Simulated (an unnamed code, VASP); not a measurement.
## Two plane-wave programs on CO2

```
CELL_PARAMETERS angstrom
-1.97473 1.97473 3.01406
1.97473 -1.97473 3.01406
1.97473 1.97473 -3.01406
ATOMIC_POSITIONS crystal
O 0.87500 0.95980 0.58480
O 0.37500 0.29020 0.41520
O 0.04020 0.62500 0.91520
O 0.70980 0.12500 0.08480
C 0.00000 0.00000 0.00000
C 0.75000 0.25000 0.50000
```

Alike in both runs: task relaxation of cell and atoms; functional revPBE; dispersion D4; k mesh 9 × 9 × 9; occupations fermi-dirac, width 0.05 eV; no spin polarisation.

|  | VASP | unnamed code |
| --- | --- | --- |
| version | VASP 6.6.1 | unnamed code |
| potentials or method | VASP PAW PBE potentials, release 64 (O, C) | unnamed-code PAW |
| plane-wave cutoff (eV) | 600 | 420 |
| valence electrons in the cell | 32 | 32 |

VASP gave:

```
relaxed volume (Å³/atom)                                                      : 7.67
relaxed length of the cell vector where the two differ most in proportion (Å) : 4.082
```

**Question.** Which values does the unnamed code return?

**Answer.** Relaxed volume (Å³/atom): 7.67; relaxed length of the cell vector where the two differ most in proportion (Å): 4.080.

VASP's potentials were made for PBE, not for revPBE.

Noted on the unnamed code's run: Pulay correction over one GPa; odd divisions of the mesh miss points on the zone boundary, where band edges often lie, so the gap on the mesh can be too wide; the plane-wave basis is chosen anew once the cell has moved, so the energies of steps on either side of that aren't comparable.

Cost of the runs:

- unnamed code: 11 s of wall time on 2 threads of an AMD EPYC 9R45 (Zen 5), started by `dft run input.yaml --threads 2 --pin off --max-ram 5632MiB --backend cpu --events-out ev --progress --plain --runs-dir out`.

Each run was timed once on a shared host, so it is rough. The unnamed code's time covers its whole relaxation, of 8 steps. The unnamed code was a development build.
